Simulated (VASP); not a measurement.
# Al (Fm-3m) in VASP: single point with r2SCAN

Aim: the single point of Al with r2SCAN.

All numbers are computed with VASP 6.6.1; they aren't measurements. Logs are shortened: lines on timing, memory, paths and dates and some standing lists are left out, and cuts for length are marked.

## (1) The cell of the first run

The structure is cubic, space group Fm-3m (No. 225). Conventional cell: a = 4.050 Å, b = 4.050 Å, c = 4.050 Å, α = 90.00°, β = 90.00°, γ = 90.00°. Al (site symmetry m-3m) has 12 Al at 2.86 Å within 3.8 Å.

## (2) Single point, r2SCAN

File POSCAR:

```
Al
1.0
    0.0000000000      2.0248050000      2.0248050000
    2.0248050000      0.0000000000      2.0248050000
    2.0248050000      2.0248050000      0.0000000000
Al
1
Direct
    0.0000000000      0.0000000000      0.0000000000
```

File INCAR.step1:

```
SYSTEM = Al
  PREC = Accurate
  ENCUT = 550
  ISMEAR = 0
  SIGMA = 0.1
  LREAL = .False.
  LASPH = .True.
  NELM = 120
  NBANDS = 8
  GGA = PE
  ALGO = Normal
  EDIFF = 1E-5
  LWAVE = .True.
  LCHARG = .False.
  GGA_COMPAT = .False.
```

File INCAR.step2:

```
SYSTEM = Al
  PREC = Accurate
  ENCUT = 550
  EDIFF = 1E-6
  ISMEAR = 0
  SIGMA = 0.1
  LREAL = .False.
  LASPH = .True.
  NELM = 120
  ALGO = Normal
  ISIF = 2
  LWAVE = .False.
  LCHARG = .True.
  METAGGA = R2SCAN
  LMIXTAU = .True.
  LELF = .True.
  LVHAR = .True.
  NBANDS = 8
  ISTART = 1
  GGA_COMPAT = .False.
```

File KPOINTS:

```
regular mesh
0
Gamma
  18 18 18
  0 0 0
```

Potentials or basis: VASP PAW PBE potentials, release 64 (Al).

Run with:

```bash
cat potpaw_PBE.64/Al/POTCAR > POTCAR
cp INCAR.step1 INCAR
mpirun -np 1 vasp_std > vasp.out
cp INCAR.step2 INCAR
mpirun -np 1 vasp_std > vasp.out
```

OUTCAR:

```text
SYSTEM = Al
   PREC = Accurate
   ENCUT = 550
   EDIFF = 1E-6
   ISMEAR = 0
   LREAL = .False.
   LASPH = .True.
   NELM = 120
   ISIF = 2
   METAGGA = R2SCAN
   ISTART = 1

 ion  position               nearest neighbor table
   1  0.000  0.000  0.000-

  LATTYP: Found a face centered cubic cell.
 ALAT       =     4.0496100000

  Lattice vectors:

 A1 = (   0.0000000000,   2.0248050000,   2.0248050000)
 A2 = (   2.0248050000,   0.0000000000,   2.0248050000)
 A3 = (   2.0248050000,   2.0248050000,   0.0000000000)

Analysis of symmetry for initial positions (statically):
=====================================================================
 Subroutine PRICEL returns:
 Original cell was already a primitive cell.

 Routine SETGRP: Setting up the symmetry group for a
 face centered cubic supercell.

 Subroutine GETGRP returns: Found 48 space group operations
 (whereof 48 operations were pure point group operations)
 out of a pool of 48 trial point group operations.

The static configuration has the point symmetry O_h .

Analysis of symmetry for dynamics (positions and initial velocities):
=====================================================================
 Subroutine PRICEL returns:
 Original cell was already a primitive cell.

 Routine SETGRP: Setting up the symmetry group for a
 face centered cubic supercell.

 Subroutine GETGRP returns: Found 48 space group operations
 (whereof 48 operations were pure point group operations)
 out of a pool of 48 trial point group operations.

The dynamic configuration has the point symmetry O_h .

 Subroutine INISYM returns: Found 48 space group operations
 (whereof 48 operations are pure point group operations),
 and found     1 'primitive' translations

----------------------------------------------------------------------------------------

                                     Primitive cell

  volume of cell :      16.6027

  direct lattice vectors                    reciprocal lattice vectors
     0.000000000  2.024805000  2.024805000    -0.246937359  0.246937359  0.246937359
     2.024805000  0.000000000  2.024805000     0.246937359 -0.246937359  0.246937359
     2.024805000  2.024805000  0.000000000     0.246937359  0.246937359 -0.246937359

  length of vectors
     2.863506692  2.863506692  2.863506692     0.427708053  0.427708053  0.427708053

  position of ions in fractional coordinates (direct lattice)
     0.000000000  0.000000000  0.000000000

  ion indices of the primitive-cell ions
   primitive index   ion index
                 1           1

----------------------------------------------------------------------------------------

 KPOINTS: regular mesh

Automatic generation of k-mesh.
 Grid dimensions read from file:
 generate k-points for:   18   18   18

 Generating k-lattice:

  Cartesian coordinates                     Fractional coordinates (reciprocal lattice)
    -0.013718742  0.013718742  0.013718742     0.055555556  0.000000000  0.000000000
     0.013718742 -0.013718742  0.013718742     0.000000000  0.055555556  0.000000000
     0.013718742  0.013718742 -0.013718742     0.000000000  0.000000000  0.055555556

  Length of vectors
     0.023761558  0.023761558  0.023761558

  Shift w.r.t. Gamma in fractional coordinates (k-lattice)
     0.000000000  0.000000000  0.000000000

 Subroutine IBZKPT returns following result:
 ===========================================

 Found    195 irreducible k-points:

 Following reciprocal coordinates:
            Coordinates               Weight
  0.000000  0.000000  0.000000      1.000000
  0.055556  0.000000  0.000000      8.000000
  0.111111  0.000000  0.000000      8.000000
  0.166667  0.000000  0.000000      8.000000
  0.222222  0.000000  0.000000      8.000000
  0.277778  0.000000  0.000000      8.000000
[... 16 lines left out ...]
 -0.277778  0.055556  0.000000     24.000000
 -0.222222  0.055556  0.000000     24.000000
 [... further k-points ...]
   k-points           NKPTS =    195   k-points in BZ     NKDIM =    195   number of bands    NBANDS=      8
   number of dos      NEDOS =    301   number of ions     NIONS =      1
   total plane-waves  NPLWV =  13824
   dimension x,y,z NGX =    24 NGY =   24 NGZ =   24
   dimension x,y,z NGXF=    48 NGYF=   48 NGZF=   48
   ions per type =               1
   NGX,Y,Z   is equivalent  to a cutoff of  13.93, 13.93, 13.93 a.u.
   NGXF,Y,Z  is equivalent  to a cutoff of  27.87, 27.87, 27.87 a.u.
 SYSTEM =  Al
   PREC   = accura    normal or accurate (medium, high low for compatibility)
   ISTART =      1    job   : 0-new  1-cont  2-samecut
   ICHARG =      0    charge: 1-file 2-atom 10-const
   ISPIN  =      1    spin polarized calculation?
   LNONCOLLINEAR =      F non collinear calculations
   LSORBIT =      F    spin-orbit coupling
   LASPH  =      T    aspherical Exc in radial PAW
   ENCUT  =  550.0 eV  40.42 Ry    6.36 a.u.   5.48  5.48  5.48*2*pi/ulx,y,z
   NELM   =    120;   NELMIN=  2; NELMDL=  0     # of ELM steps
   EDIFF  = 0.1E-05   stopping-criterion for ELM
   LREAL  =      F    real-space projection
   EDIFFG = 0.1E-04   stopping-criterion for IOM
   NSW    =      0    number of steps for IOM
   IBRION =     -1    ionic relax: 0-MD 1-quasi-New 2-CG
   NFREE  =      0    steps in history (QN), initial steepest desc. (CG)
   ISIF   =      2    stress and relaxation
   ISYM   =      2    0-nonsym 1-usesym 2-fastsym
   POTIM  = 0.5000    time-step for ionic-motion
   TEBEG  =    0.0;   TEEND  =   0.0 temperature during run
   PSTRESS=    0.0 pullay stress
   NELECT =       3.0000    total number of electrons
   NUPDOWN=      -1.0000    fix difference up-down
   EMIN   =  10.00;   EMAX   =-10.00  energy-range for DOS
   EFERMI =   0.00;   METHOD = LEGACY
   ISMEAR =     0;   SIGMA  =   0.10  broadening in eV -4-tet -1-fermi 0-gaus
   EFERMI_NEDOS =   21; number of points for ismear=-14 and -15
   IALGO  =     38    algorithm
   IMIX   =      4    mixing-type and parameters
     AMIX     =   0.40;   BMIX     =  1.00
     AMIX_MAG =   1.60;   BMIX_MAG =  1.00
  volume/ion in A,a.u.               =      16.60       112.04
  Fermi-wavevector in a.u.,A,eV,Ry     =   0.925526  1.748991 11.654733  0.856599
  Thomas-Fermi vector in A             =   2.051390
   LORBIT       =      0    0 simple, 1 ext, 2 COOP (PROOUT), +10 PAW based schemes
   METAGGA = R2SCAN    functional components
   LHFCALC =     F    Hartree Fock is set to
   AEXX    =    0.0000 exact exchange contribution
   IVDW    =     0    specifies the selected vdW correction
   LEPSILON=     F    determine dielectric tensor
   LRPA    =     F    only Hartree local field effects (RPA)
 non-spin polarized calculation
 Gauss-broadening in eV      SIGMA  =   0.10
  energy-cutoff  :      550.00
  volume of cell :       16.60
 maximum number of plane-waves:       531
 NGX is ok and might be reduce to    24

 number of electron       3.0000000 magnetization

 Free energy of the ion-electron system (eV)
  ---------------------------------------------------
  ext. energy  EPLUGINS =         0.00000000
  ---------------------------------------------------
  free energy    TOTEN  =        -6.72733780 eV

  energy without entropy =       -6.72454435  energy(sigma->0) =       -6.72594108

 E-fermi :   7.9532     XC(G=0): -10.8832

 val. band max:        7.9464438916   @ k =  -0.4444   0.3333   0.1111
 cond. band min:       7.9670544224   @ k =  -0.2222   0.3889   0.1667
 fundamental gap:      0.0206105308
 Fermi energy:         7.9531973023

 k-point     1 :       0.0000    0.0000    0.0000
  band No.  band energies     occupation
      1      -3.8418      2.00000
      2      21.2397      0.00000
      3      21.2397      0.00000
      4      21.2397      0.00000
      5      23.0868      0.00000
      6      23.0868      0.00000
      7      23.0868      0.00000
      8      25.2697      0.00000

 k-point     2 :       0.0556    0.0000    0.0000
  band No.  band energies     occupation
      1      -3.7530      2.00000
      2      19.6902      0.00000
      3      20.9510      0.00000
      4      20.9510      0.00000
      5      23.5156      0.00000
      6      23.5156      0.00000
      7      23.6162      0.00000
      8      26.2270      0.00000

 k-point     3 :       0.1111    0.0000    0.0000
  band No.  band energies     occupation
      1      -3.4866      2.00000
      2      17.3505      0.00000
      3      20.4446      0.00000
      4      20.4446      0.00000
      5      23.6435      0.00000
      6      24.4156      0.00000
      7      24.4156      0.00000
      8      26.8832      0.00000

 k-point     4 :       0.1667    0.0000    0.0000
  band No.  band energies     occupation
      1      -3.0438      2.00000
      2      14.9868      0.00000
      3      19.9901      0.00000
      4      19.9902      0.00000
      5      23.4588      0.00000
      6      25.0466      0.00000
      7      25.0466      0.00000
      8      26.1919      0.00000

 k-point     5 :       0.2222    0.0000    0.0000
  band No.  band energies     occupation
      1      -2.4262      2.00000
      2      12.7011      0.00000
      3      19.6527      0.00000
      4      19.6527      0.00000
      5      23.2718      0.00000
      6      24.1596      0.00000
      7      24.1596      0.00000
      8      27.2409      0.00000
[... 177 lines left out ...]
 k-point    22 :      -0.3333    0.0556    0.0000
  band No.  band energies     occupation
      1      -0.2416      2.00000
      2       7.9038      1.51499
      3      17.6279      0.00000
      4      20.6732      0.00000
      5      20.7217      0.00000
      6      22.2497      0.00000
      7      23.8875      0.00000
      8      26.9243      0.00000

 k-point    23 :      -0.2778    0.0556    0.0000
  band No.  band energies     occupation
      1      -1.2569      2.00000
      2       9.8980      0.00000
      3      17.6472      0.00000
      4      20.6952      0.00000
      5      21.6297      0.00000
      6      23.1571      0.00000
      7      23.8440      0.00000
      8      27.7642      0.00000

 k-point    24 :      -0.2222    0.0556    0.0000
  band No.  band energies     occupation
      1      -2.1037      2.00000
      2      12.0225      0.00000
      3      17.8184      0.00000
      4      20.8325      0.00000
      5      22.6883      0.00000
      6      23.8097      0.00000
      7      24.2922      0.00000
      8      26.5909      0.00000

 [... further k-points ...]

------------------------ aborting loop because EDIFF is reached ----------------------------------------

  FORCE on cell =-STRESS in cart. coord.  units (eV):
  Direction    XX          YY          ZZ          XY          YZ          ZX
  --------------------------------------------------------------------------------------
  -------------------------------------------------------------------------------------
  Total       -0.4002356     -0.4002356     -0.4002356     -0.0000000      0.0000000     -0.0000000
  in kB      -38.6230628    -38.6230628    -38.6230628     -0.0000000      0.0000000     -0.0000000
  external PRESSURE =     -38.6230628 kB  Pullay stress =       0.0000000 kB

 VOLUME and BASIS-vectors are now :
 -----------------------------------------------------------------------------
  energy-cutoff  :      550.00
  volume of cell :       16.60
      direct lattice vectors                 reciprocal lattice vectors
     0.000000000  2.024805000  2.024805000    -0.246937359  0.246937359  0.246937359
     2.024805000  0.000000000  2.024805000     0.246937359 -0.246937359  0.246937359
     2.024805000  2.024805000  0.000000000     0.246937359  0.246937359 -0.246937359

 POSITION                                       TOTAL-FORCE (eV/Angst)
 -----------------------------------------------------------------------------------
      0.00000      0.00000      0.00000         0.000000      0.000000      0.000000
 -----------------------------------------------------------------------------------
    total drift:                               -0.000000      0.000000      0.000000

  FREE ENERGIE OF THE ION-ELECTRON SYSTEM (eV)
  ---------------------------------------------------
  free  energy   TOTEN  =        -6.7273378029 eV

  energy  without entropy=       -6.7245443474  energy(sigma->0) =       -6.72594108
```

It took 55 s on 1 thread of Intel Xeon (Emerald Rapids), shared host; peak memory 0.15 GiB.

What came out:

* Free energy: -6.7273 eV
* Pressure: -3.9 GPa
* Band gap on the k mesh: zero (an odd number of electrons rules out a gap without spin polarisation)

Levels at points of the mesh, in eV from the Fermi level:
| k point | band 1 | band 2 | band 3 | band 4 |
| --- | --- | --- | --- | --- |
| (0.00, 0.00, 0.00) | -11.79 | 13.29 | 13.29 | 13.29 |
| (0.50, 0.00, 0.00) | -4.97 | -4.53 | 12.05 | 12.05 |
| (0.50, 0.50, 0.00) | -3.15 | -1.65 | 5.46 | 5.97 |

Caveat: the cell stands under tension; the PAW data sets were made with another functional, which shifts forces and pressure a little.

The gap in the log of VASP goes by the Fermi energy; the results here count the filled bands.